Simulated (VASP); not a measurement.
Wanted: the native input for a VASP 6.6.1 run.

```yaml
Task: relaxation of cell and atoms
Functional: PBE
Potentials_or_basis: VASP PAW PBE potentials, release 64 (Zn, Se, S)
Cutoff: 600 eV
k_mesh: 8 × 6 × 4
Occupations: gaussian, width 0.02 eV
Spin: no spin polarisation
Dipole_correction: no
Further_INCAR_settings: ALGO = Normal; EDIFF = 1e-07; IBRION = 2; EDIFFG = -0.01; NSW = 100; ISIF = 3
```

The structure of ZnSeS lies in POSCAR:

```
ZnSeS
1.0
    4.0113162531      0.0000000000      0.0000000000
   -1.8501367743      4.9862344706      0.0000000000
   -0.9014048400     -2.4445022849      7.6466680045
Zn Se S
2 2 2
Direct
    0.5109204362      0.0242041232      0.9570036173
    0.9634419310      0.5785807380      0.4392459587
    0.0095478159      0.5112908655      0.1355814357
    0.5307420593      0.9705362131      0.6490218663
    0.0036436159      0.9069029469      0.0784107000
    0.4817041417      0.5084851132      0.5740697553
```

The input as run:

INCAR

```
SYSTEM = ZnSeS
ALGO = Normal
EDIFF = 1E-7
EDIFFG = -0.01
ENCUT = 600
GGA = PE
IBRION = 2
ISIF = 3
ISMEAR = 0
KPAR = 4
LASPH = .TRUE.
LCHARG = .FALSE.
LREAL = .FALSE.
LWAVE = .FALSE.
NELM = 100
NSW = 100
PREC = Accurate
SIGMA = 0.02
```

KPOINTS

```
k-points
0
G
  8 6 4
  0 0 0
```

Potentials or basis: VASP PAW PBE potentials, release 64 (Zn, Se, S).

Run with:

```bash
$ cat potpaw_PBE.64/Zn/POTCAR potpaw_PBE.64/Se/POTCAR potpaw_PBE.64/S/POTCAR > POTCAR
$ mpirun -np 4 vasp_std > vasp.out
```

It gave:

```yaml
Relaxed_volume: 25.41 Å³/atom
Relaxed_cell: a = 4.024 Å, b = 5.256 Å, c = 8.092 Å, α = 104.01°, β = 96.61°, γ = 109.88°
Space_group_after_relaxing_to_0.1_Å: P1 (No. 1)
Energy_gained_by_relaxing: 0.8 meV/atom
Ionic_steps: 20
Pressure_after_relaxing: 0.0 GPa
Largest_force_after_relaxing: 0.006 eV/Å
Band_gap_on_the_k_mesh: 0.84 eV (least direct gap 1.05 eV)
```

It took 30 min on 4 MPI ranks on Oxide Virtual Turin-like Processor (shared host), peak memory 0.66 GiB a rank.
